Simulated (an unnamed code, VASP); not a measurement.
## Ta2N in VASP and in the unnamed code

Contents of INCAR:

```
SYSTEM = Ta2N
PREC = Accurate
ENCUT = 700
EDIFF = 1E-6
ISMEAR = 0
SIGMA = 0.15
LREAL = .FALSE.
LASPH = .TRUE.
NELM = 120
ALGO = Normal
ISIF = 2
LWAVE = .FALSE.
LCHARG = .FALSE.
NBANDS = 56
GGA_COMPAT = .FALSE.
```

File KPOINTS:

```
Automatic mesh
0
G
  9 9 8
  0 0 0
```

The input POSCAR:

```
Ta2N
1.0
    5.0963826899      0.0000000000      0.0000000000
   -2.5481913449      4.4135968768      0.0000000000
    0.0000000000      0.0000000000      5.1407212193
Ta N
6 3
Direct
    0.6908347477      0.6908347477      0.7526041962
    0.0000000000      0.3091652523      0.7526041962
    0.3091652523      0.0000000000      0.7526041962
    0.3091652523      0.3091652523      0.2473958038
    0.0000000000      0.6908347477      0.2473958038
    0.6908347477      0.0000000000      0.2473958038
    0.6666666667      0.3333333333      0.5000000000
    0.3333333333      0.6666666667      0.5000000000
    0.0000000000      0.0000000000      0.0000000000
```

Input for the unnamed code:

```yaml
crystal:
  lattice:
    - [5.0963826899, 0.0, 0.0]
    - [-2.5481913449, 4.4135968768, 0.0]
    - [0.0, 0.0, 5.1407212193]
  atoms:
    - { symbol: Ta, position: [0.6908347477, 0.6908347477, 0.7526041962] }
    - { symbol: Ta, position: [0.0, 0.3091652523, 0.7526041962] }
    - { symbol: Ta, position: [0.3091652523, 0.0, 0.7526041962] }
    - { symbol: Ta, position: [0.3091652523, 0.3091652523, 0.2473958038] }
    - { symbol: Ta, position: [0.0, 0.6908347477, 0.2473958038] }
    - { symbol: Ta, position: [0.6908347477, 0.0, 0.2473958038] }
    - { symbol: "N", position: [0.6666666667, 0.3333333333, 0.5] }
    - { symbol: "N", position: [0.3333333333, 0.6666666667, 0.5] }
    - { symbol: "N", position: [0.0, 0.0, 0.0] }
basis:
  ecutwfc: 520.0
kpoints:
  mp_grid: { grid: [9, 9, 8] }
hamiltonian:
  xc: lda
  pseudopotentials: { kind: paw, paw: { folder: soft_1 } }
scf:
  occupations: { method: gaussian, width: 0.15 }
output:
  forces: true
  stress: true
  eigenvalues: true
  write_density: true
  write_potential: true
  elf: true
  volumetric_format: npy
```

Alike in both runs: task single point; functional LDA; k mesh 9 × 9 × 8; occupations gaussian, width 0.15 eV; no spin polarisation.

|  | VASP | unnamed code |
| --- | --- | --- |
| version | VASP 6.6.1 | unnamed code |
| potentials or method | VASP PAW LDA potentials, release 64 (Ta_sv_GW, N) | scalar-relativistic, plane waves, PAW |
| plane-wave cutoff (eV) | 700 | 520 |
| valence electrons in the cell | 93 | 93 |

VASP gave:

| Quantity | Value |
| --- | --- |
| gap on the k mesh at the Fermi level (eV) | none |
| pressure (GPa) | 7.6 |
| traceless stress, the component that is largest in VASP (GPa) | -15.29 |
| rms of the force components (eV/Å) | 2.092 |

Task: Estimate the unnamed code's values.

Result: gap on the k mesh at the Fermi level (eV): none; pressure (GPa): 6.6; traceless stress, the component that is largest in VASP (GPa): -15.40; rms of the force components (eV/Å): 2.072.

The unnamed code warns that its potentials were made for another functional, while VASP's fit it. LDA's correlation is that of Perdew and Zunger in VASP and of Perdew and Wang (1992) in the unnamed code. Atom by atom the forces differ by 0.020 eV/Å (rms over components). A gap of «none» marks a metal or a gap that the smearing closes.

Neither program's run includes spin-orbit coupling.

Run times:

- unnamed code: 12 s of wall time on 4 threads of an AMD EPYC 7R43 (Zen 3), started by `dft run input.yaml --threads 4 --pin off --max-ram 8192MiB --backend cpu --events-out ev --progress --plain --runs-dir out`.

Each time is that of a single run on a shared host, so it is rough. A run may also have computed things that aren't shown. The unnamed code was a development build.
